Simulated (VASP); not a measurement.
# RbCl (Fm-3m) in VASP: a series of runs

Aim: see how the results for RbCl move with the level of theory and the settings. Levels: PBEsol+D3(BJ), PBE, RPBE, PBEsol. Tasks: single point.

All numbers are computed with VASP 6.6.1; they aren't measurements. Logs are shortened: lines on timing, memory, paths and dates and some standing lists are left out, and cuts for length are marked.

### 1 The cell of the first run

It takes space group Fm-3m (No. 225, cubic). The conventional cell has a = 6.460 Å, b = 6.460 Å, c = 6.460 Å, α = 90.00°, β = 90.00°, γ = 90.00°. Rb (site symmetry m-3m) has 6 Cl at 3.23 Å within 4.2 Å. Cl (site symmetry m-3m) has 6 Rb at 3.23 Å within 4.2 Å.

### 2 Single point, PBEsol+D3(BJ) (volume scaled by 0.96)

Input file INCAR:

```
SYSTEM = RbCl
  PREC = Accurate
  ENCUT = 500
  EDIFF = 1E-6
  ISMEAR = -1
  SIGMA = 0.05
  LREAL = .False.
  LASPH = .True.
  NELM = 120
  ALGO = Normal
  ISIF = 2
  LWAVE = .False.
  LCHARG = .False.
  GGA = PS
  IVDW = 12
  NBANDS = 15
  GGA_COMPAT = .False.
```

Input file KPOINTS:

```
Automatic mesh
0
Gamma
  7 7 7
  0 0 0
```

Input file POSCAR:

```
RbCl
1.0
    0.0000000000      3.2297513325      3.2297513325
    3.2297513325      0.0000000000      3.2297513325
    3.2297513325      3.2297513325      0.0000000000
Rb Cl
1 1
Direct
    0.0000000000      0.0000000000      0.0000000000
    0.5000000000      0.5000000000      0.5000000000
```

Potentials or basis: VASP PAW PBE potentials, release 64 (Rb_sv, Cl).

The run is started by

```console
cat potpaw_PBE.64/Rb_sv/POTCAR potpaw_PBE.64/Cl/POTCAR > POTCAR
mpirun -np 1 vasp_std > vasp.out
```

OUTCAR:

```text
SYSTEM = RbCl
   PREC = Accurate
   ENCUT = 500
   EDIFF = 1E-6
   ISMEAR = -1
   LREAL = .False.
   LASPH = .True.
   NELM = 120
   ISIF = 2
   GGA = PS
   IVDW = 12
 IVDW          = 12

 ion  position               nearest neighbor table
   1  0.000  0.000  0.000-   2 3.23   2 3.23   2 3.23   2 3.23   2 3.23   2 3.23
   2  0.500  0.500  0.500-   1 3.23   1 3.23   1 3.23   1 3.23   1 3.23   1 3.23

  LATTYP: Found a face centered cubic cell.
 ALAT       =     6.4595026650

  Lattice vectors:

 A1 = (   0.0000000000,   3.2297513325,   3.2297513325)
 A2 = (   3.2297513325,   0.0000000000,   3.2297513325)
 A3 = (   3.2297513325,   3.2297513325,   0.0000000000)

Analysis of symmetry for initial positions (statically):
=====================================================================
 Subroutine PRICEL returns:
 Original cell was already a primitive cell.

 Routine SETGRP: Setting up the symmetry group for a
 face centered cubic supercell.

 Subroutine GETGRP returns: Found 48 space group operations
 (whereof 48 operations were pure point group operations)
 out of a pool of 48 trial point group operations.

The static configuration has the point symmetry O_h .

Analysis of symmetry for dynamics (positions and initial velocities):
=====================================================================
 Subroutine PRICEL returns:
 Original cell was already a primitive cell.

 Routine SETGRP: Setting up the symmetry group for a
 face centered cubic supercell.

 Subroutine GETGRP returns: Found 48 space group operations
 (whereof 48 operations were pure point group operations)
 out of a pool of 48 trial point group operations.

The dynamic configuration has the point symmetry O_h .

 Subroutine INISYM returns: Found 48 space group operations
 (whereof 48 operations are pure point group operations),
 and found     1 'primitive' translations

----------------------------------------------------------------------------------------

                                     Primitive cell

  volume of cell :      67.3810

  direct lattice vectors                    reciprocal lattice vectors
     0.000000000  3.229751332  3.229751332    -0.154810680  0.154810680  0.154810680
     3.229751332  0.000000000  3.229751332     0.154810680 -0.154810680  0.154810680
     3.229751332  3.229751332  0.000000000     0.154810680  0.154810680 -0.154810680

  length of vectors
     4.567558138  4.567558138  4.567558138     0.268139963  0.268139963  0.268139963

  position of ions in fractional coordinates (direct lattice)
     0.000000000  0.000000000  0.000000000
     0.500000000  0.500000000  0.500000000

  ion indices of the primitive-cell ions
   primitive index   ion index
                 1           1
                 2           2

----------------------------------------------------------------------------------------

 KPOINTS: Automatic mesh

Automatic generation of k-mesh.
 Grid dimensions read from file:
 generate k-points for:    7    7    7

 Generating k-lattice:

  Cartesian coordinates                     Fractional coordinates (reciprocal lattice)
    -0.022115811  0.022115811  0.022115811     0.142857143  0.000000000  0.000000000
     0.022115811 -0.022115811  0.022115811     0.000000000  0.142857143  0.000000000
     0.022115811  0.022115811 -0.022115811     0.000000000  0.000000000  0.142857143

  Length of vectors
     0.038305709  0.038305709  0.038305709

  Shift w.r.t. Gamma in fractional coordinates (k-lattice)
     0.000000000  0.000000000  0.000000000

 Subroutine IBZKPT returns following result:
 ===========================================

 Found     20 irreducible k-points:

 Following reciprocal coordinates:
            Coordinates               Weight
  0.000000  0.000000  0.000000      1.000000
  0.142857  0.000000  0.000000      8.000000
  0.285714  0.000000  0.000000      8.000000
  0.428571  0.000000  0.000000      8.000000
  0.142857  0.142857  0.000000      6.000000
  0.285714  0.142857  0.000000     24.000000
[... 12 lines left out ...]
 -0.428571  0.428571  0.142857     24.000000
 -0.285714  0.428571  0.142857     24.000000
   k-points           NKPTS =     20   k-points in BZ     NKDIM =     20   number of bands    NBANDS=     15
   number of dos      NEDOS =    301   number of ions     NIONS =      2
   total plane-waves  NPLWV =  46656
   dimension x,y,z NGX =    36 NGY =   36 NGZ =   36
   dimension x,y,z NGXF=    72 NGYF=   72 NGZF=   72
   ions per type =               1   1
   NGX,Y,Z   is equivalent  to a cutoff of  13.10, 13.10, 13.10 a.u.
   NGXF,Y,Z  is equivalent  to a cutoff of  26.21, 26.21, 26.21 a.u.
 SYSTEM =  RbCl
   PREC   = accura    normal or accurate (medium, high low for compatibility)
   ISTART =      0    job   : 0-new  1-cont  2-samecut
   ICHARG =      2    charge: 1-file 2-atom 10-const
   ISPIN  =      1    spin polarized calculation?
   LNONCOLLINEAR =      F non collinear calculations
   LSORBIT =      F    spin-orbit coupling
   LASPH  =      T    aspherical Exc in radial PAW
   ENCUT  =  500.0 eV  36.75 Ry    6.06 a.u.   8.33  8.33  8.33*2*pi/ulx,y,z
   NELM   =    120;   NELMIN=  2; NELMDL= -5     # of ELM steps
   EDIFF  = 0.1E-05   stopping-criterion for ELM
   LREAL  =      F    real-space projection
   EDIFFG = 0.1E-04   stopping-criterion for IOM
   NSW    =      0    number of steps for IOM
   IBRION =     -1    ionic relax: 0-MD 1-quasi-New 2-CG
   NFREE  =      0    steps in history (QN), initial steepest desc. (CG)
   ISIF   =      2    stress and relaxation
   ISYM   =      2    0-nonsym 1-usesym 2-fastsym
   POTIM  = 0.5000    time-step for ionic-motion
   TEBEG  =    0.0;   TEEND  =   0.0 temperature during run
   PSTRESS=    0.0 pullay stress
   NELECT =      16.0000    total number of electrons
   NUPDOWN=      -1.0000    fix difference up-down
   EMIN   =  10.00;   EMAX   =-10.00  energy-range for DOS
   EFERMI =   0.00;   METHOD = LEGACY
   ISMEAR =    -1;   SIGMA  =   0.05  broadening in eV -4-tet -1-fermi 0-gaus
   EFERMI_NEDOS =   21; number of points for ismear=-14 and -15
   IALGO  =     38    algorithm
   IMIX   =      4    mixing-type and parameters
     AMIX     =   0.40;   BMIX     =  1.00
     AMIX_MAG =   1.60;   BMIX_MAG =  1.00
  volume/ion in A,a.u.               =      33.69       227.35
  Fermi-wavevector in a.u.,A,eV,Ry     =   1.013761  1.915731 13.982872  1.027712
  Thomas-Fermi vector in A             =   2.146949
   LORBIT       =      0    0 simple, 1 ext, 2 COOP (PROOUT), +10 PAW based schemes
   GGA     = PS    functional components
   LHFCALC =     F    Hartree Fock is set to
   AEXX    =    0.0000 exact exchange contribution
   IVDW    =    12    specifies the selected vdW correction
   LEPSILON=     F    determine dielectric tensor
   LRPA    =     F    only Hartree local field effects (RPA)
 non-spin polarized calculation
  energy-cutoff  :      500.00
  volume of cell :       67.38
 maximum number of plane-waves:      1729
 NGX is ok and might be reduce to    36
   NGX = 17   NGY = 17   NGZ = 17

 number of electron      15.9999999 magnetization

 Free energy of the ion-electron system (eV)
  ---------------------------------------------------
  ext. energy  EPLUGINS =         0.00000000
  ---------------------------------------------------
  free energy    TOTEN  =        -6.88797706 eV

  energy without entropy =       -6.88797706  energy(sigma->0) =       -6.88797706

 E-fermi :  -0.6196     XC(G=0):  -7.7673

 val. band max:       -1.7344431768   @ k =   0.0000   0.0000   0.0000
 cond. band min:       3.2752592168   @ k =   0.0000   0.0000   0.0000
 fundamental gap:      5.0097023937
 Fermi energy:        -0.6196233765

 k-point     1 :       0.0000    0.0000    0.0000
  band No.  band energies     occupation
      1     -25.4834      2.00000
      2     -13.7576      2.00000
      3      -9.5433      2.00000
      4      -9.5433      2.00000
      5      -9.5433      2.00000
      6      -1.7344      2.00000
      7      -1.7344      2.00000
      8      -1.7344      2.00000
      9       3.2753      0.00000
     10       6.1917      0.00000
     11       6.1917      0.00000
     12       6.1917      0.00000
     13       7.2141      0.00000
     14       7.2141      0.00000
     15      10.3307      0.00000

 k-point     2 :       0.1429    0.0000    0.0000
  band No.  band energies     occupation
      1     -25.4793      2.00000
      2     -13.7738      2.00000
      3      -9.5458      2.00000
      4      -9.5458      2.00000
      5      -9.5350      2.00000
      6      -1.9607      2.00000
      7      -1.8157      2.00000
      8      -1.8157      2.00000
      9       3.7767      0.00000
     10       6.0439      0.00000
     11       6.4631      0.00000
     12       6.4631      0.00000
     13       7.5488      0.00000
     14       7.5488      0.00000
     15      11.1900      0.00000

 k-point     3 :       0.2857    0.0000    0.0000
  band No.  band energies     occupation
      1     -25.4700      2.00000
      2     -13.8100      2.00000
      3      -9.5515      2.00000
      4      -9.5515      2.00000
      5      -9.5167      2.00000
      6      -2.3867      2.00000
      7      -1.9883      2.00000
      8      -1.9883      2.00000
      9       4.9259      0.00000
     10       5.9930      0.00000
     11       7.2366      0.00000
     12       7.2366      0.00000
     13       8.4354      0.00000
     14       8.4354      0.00000
     15      11.8973      0.00000
[... 271 lines left out ...]
 k-point    19 :      -0.4286    0.4286    0.1429
  band No.  band energies     occupation
      1     -25.4563      2.00000
      2     -13.7400      2.00000
      3      -9.7939      2.00000
      4      -9.7026      2.00000
      5      -9.5777      2.00000
      6      -2.1616      2.00000
      7      -2.0277      2.00000
      8      -1.8946      2.00000
      9       4.9135      0.00000
     10       6.5461      0.00000
     11       7.6269      0.00000
     12       8.6359      0.00000
     13       8.9853      0.00000
     14       9.8978      0.00000
     15      10.5078      0.00000

 k-point    20 :      -0.2857    0.4286    0.1429
  band No.  band energies     occupation
      1     -25.4556      2.00000
      2     -13.7527      2.00000
      3      -9.7860      2.00000
      4      -9.7163      2.00000
      5      -9.5338      2.00000
      6      -2.2647      2.00000
      7      -1.9950      2.00000
      8      -1.9942      2.00000
      9       5.5801      0.00000
     10       6.3104      0.00000
     11       7.7751      0.00000
     12       7.9151      0.00000
     13       9.7064      0.00000
     14       9.8619      0.00000
     15      10.9740      0.00000

------------------------ aborting loop because EDIFF is reached ----------------------------------------

 Edisp (eV)   -0.39968

 E8    (eV) :    -0.2822

  FORCE on cell =-STRESS in cart. coord.  units (eV):
  Direction    XX          YY          ZZ          XY          YZ          ZX
  --------------------------------------------------------------------------------------
  -------------------------------------------------------------------------------------
  Total      -0.11942    -0.11942    -0.11942     0.00000     0.00000    -0.00000
  in kB      -2.83952    -2.83952    -2.83952     0.00000     0.00000    -0.00000
  external pressure =       -2.84 kB  Pullay stress =        0.00 kB

 VOLUME and BASIS-vectors are now :
 -----------------------------------------------------------------------------
  energy-cutoff  :      500.00
  volume of cell :       67.38
      direct lattice vectors                 reciprocal lattice vectors
     0.000000000  3.229751332  3.229751332    -0.154810680  0.154810680  0.154810680
     3.229751332  0.000000000  3.229751332     0.154810680 -0.154810680  0.154810680
     3.229751332  3.229751332  0.000000000     0.154810680  0.154810680 -0.154810680

 POSITION                                       TOTAL-FORCE (eV/Angst)
 -----------------------------------------------------------------------------------
      0.00000      0.00000      0.00000         0.000000      0.000000      0.000000
      3.22975      3.22975      3.22975        -0.000000     -0.000000     -0.000000
 -----------------------------------------------------------------------------------
    total drift:                                0.000000      0.000000      0.000000

  FREE ENERGIE OF THE ION-ELECTRON SYSTEM (eV)
  ---------------------------------------------------
  free  energy   TOTEN  =        -7.2876611501 eV

  energy  without entropy=       -7.2876611501  energy(sigma->0) =       -7.28766115
```

Run time: 50 s. Hardware: 1 thread of AMD EPYC 7R13, shared host; peak memory 0.18 GiB.

Results:

```
Free energy                : -7.2877 eV
Pressure                   : -0.3 GPa
Band gap on the k mesh     : 5.01 eV, direct
Dispersion energy per atom : -0.200 eV
```

Caveat: the cell differs from its parent crystal (volume scaled by 0.96); the PAW data sets were made with another functional, which shifts forces and pressure a little.

### 3 Single point, PBE

This run uses another cell than the first one, of 35.09 Å³/atom, 1.042 times its volume.

Input file INCAR:

```
PREC = Accurate
ENCUT = 500
EDIFF = 1E-6
ISMEAR = 0
SIGMA = 0.1
LREAL = F
LASPH = T
NELM = 120
ALGO = Normal
ISIF = 2
LWAVE = F
LCHARG = T
GGA = PE
LELF = T
LVHAR = T
NBANDS = 15
GGA_COMPAT = F
```

Input file KPOINTS:

```
regular mesh
0
Gamma
  7 7 7
```

Input file POSCAR:

```
RbCl
1.0
    0.0000000000      3.2740000000      3.2740000000
    3.2740000000      0.0000000000      3.2740000000
    3.2740000000      3.2740000000      0.0000000000
Rb Cl
1 1
Direct
    0.0000000000      0.0000000000      0.0000000000
    0.5000000000      0.5000000000      0.5000000000
```

Potentials or basis: VASP PAW PBE potentials, release 64 (Rb_sv, Cl).

The run is started by

```console
cat potpaw_PBE.64/Rb_sv/POTCAR potpaw_PBE.64/Cl/POTCAR > POTCAR
mpirun -np 1 vasp_std > vasp.out
```

It took 59 s on 1 thread of AMD EPYC 7R13, shared host; peak memory 0.17 GiB.

The run converged. Its results:

- Free energy: -6.6581 eV
- Pressure: 1.2 GPa
- Band gap on the k mesh: 5.05 eV, direct

Levels at points of the mesh, in eV from the valence-band top:
```tsv
k point	band 6	band 7	band 8	band 9	band 10	band 11
(0.00, 0.00, 0.00)	0.00	0.00	0.00	5.05	8.00	8.00
```

A k mesh can miss the band edges. As with any semilocal functional, this PBE gap is likely too small.

### 4 Single point, RPBE

This run uses another cell than the first one, of 35.09 Å³/atom, 1.042 times its volume.

Input file INCAR:

```
PREC = Accurate
ENCUT = 500
EDIFF = 1E-6
ISMEAR = 0
SIGMA = 0.1
LREAL = False
LASPH = True
NELM = 120
ALGO = Normal
ISIF = 2
LWAVE = False
LCHARG = False
GGA = RP
NBANDS = 15
GGA_COMPAT = False
```

Input file KPOINTS:

```
Automatic mesh
0
Gamma
  7 7 7
```

POSCAR is that of step 3.

The run is started by

```console
cat potpaw_PBE.64/Rb_sv/POTCAR potpaw_PBE.64/Cl/POTCAR > POTCAR
mpirun -np 1 vasp_std > vasp.out
```

Run time: 51 s. Hardware: 1 thread of AMD EPYC 7R13, shared host; peak memory 0.17 GiB.

It converged, with:

- Free energy: -6.2934 eV
- Pressure: 2.6 GPa
- Band gap on the k mesh: 5.40 eV, direct

Levels at points of the mesh, in eV from the valence-band top:
| k point | band 6 | band 7 | band 8 | band 9 | band 10 | band 11 |
| --- | --- | --- | --- | --- | --- | --- |
| (0.00, 0.00, 0.00) | 0.00 | 0.00 | 0.00 | 5.40 | 8.20 | 8.20 |

Caveat: the PAW data sets were made with another functional, which shifts forces and pressure a little. A k mesh can miss the band edges.

### 5 Single point, PBEsol

This run uses another cell than the first one, of 35.09 Å³/atom, 1.042 times its volume.

Input file INCAR:

```
SYSTEM = RbCl
PREC = Accurate ; ENCUT = 500
EDIFF = 1E-6 ; ISMEAR = 0
SIGMA = 0.1 ; LREAL = .False.
LASPH = .True. ; NELM = 120
ALGO = Normal ; ISIF = 2
LWAVE = .False. ; LCHARG = .False.
GGA = PS ; NBANDS = 15
GGA_COMPAT = .False.
```

Input file KPOINTS:

```
Automatic mesh
0
Gamma
  7 7 7
  0 0 0
```

POSCAR is that of step 4.

Potentials or basis: VASP PAW PBE potentials, release 64 (Rb_sv, Cl).

The run is started by

```console
cat potpaw_PBE.64/Rb_sv/POTCAR potpaw_PBE.64/Cl/POTCAR > POTCAR
mpirun -np 1 vasp_std > vasp.out
```

OUTCAR:

```text
SYSTEM = RbCl
   PREC = Accurate
   ENCUT = 500
   EDIFF = 1E-6
   ISMEAR = 0
   LREAL = .False.
   LASPH = .True.
   NELM = 120
   ISIF = 2
   GGA = PS

 ion  position               nearest neighbor table
   1  0.000  0.000  0.000-   2 3.27   2 3.27   2 3.27   2 3.27   2 3.27   2 3.27
   2  0.500  0.500  0.500-   1 3.27   1 3.27   1 3.27   1 3.27   1 3.27   1 3.27

  LATTYP: Found a face centered cubic cell.
 ALAT       =     6.5480000000

  Lattice vectors:

 A1 = (   0.0000000000,   3.2740000000,   3.2740000000)
 A2 = (   3.2740000000,   0.0000000000,   3.2740000000)
[... 540 lines left out ...]

  FORCE on cell =-STRESS in cart. coord.  units (eV):
  Direction    XX          YY          ZZ          XY          YZ          ZX
  --------------------------------------------------------------------------------------
  -------------------------------------------------------------------------------------
  Total       -0.0105951     -0.0105951     -0.0105951      0.0000000     -0.0000000     -0.0000000
  in kB       -0.2418518     -0.2418518     -0.2418518      0.0000000     -0.0000000     -0.0000000
  external PRESSURE =      -0.2418518 kB  Pullay stress =       0.0000000 kB

 VOLUME and BASIS-vectors are now :
 -----------------------------------------------------------------------------
  energy-cutoff  :      500.00
  volume of cell :       70.19
      direct lattice vectors                 reciprocal lattice vectors
     0.000000000  3.274000000  3.274000000    -0.152718387  0.152718387  0.152718387
     3.274000000  0.000000000  3.274000000     0.152718387 -0.152718387  0.152718387
     3.274000000  3.274000000  0.000000000     0.152718387  0.152718387 -0.152718387

 POSITION                                       TOTAL-FORCE (eV/Angst)
 -----------------------------------------------------------------------------------
      0.00000      0.00000      0.00000        -0.000000      0.000000      0.000000
      3.27400      3.27400      3.27400         0.000000     -0.000000     -0.000000
 -----------------------------------------------------------------------------------
    total drift:                                0.000000      0.000000      0.000000

  FREE ENERGIE OF THE ION-ELECTRON SYSTEM (eV)
  ---------------------------------------------------
  free  energy   TOTEN  =        -6.8945225431 eV

  energy  without entropy=       -6.8945225431  energy(sigma->0) =       -6.89452254
```

Run time: 49 s. Hardware: 1 thread of AMD EPYC 7R13, shared host; peak memory 0.17 GiB.

What came out:

- Free energy: -6.8945 eV
- Pressure: 0.0 GPa
- Band gap on the k mesh: 4.89 eV, direct

Caveat: the PAW data sets were made with another functional, which shifts forces and pressure a little. A k mesh can miss the band edges.

[end of part 1 of 2]
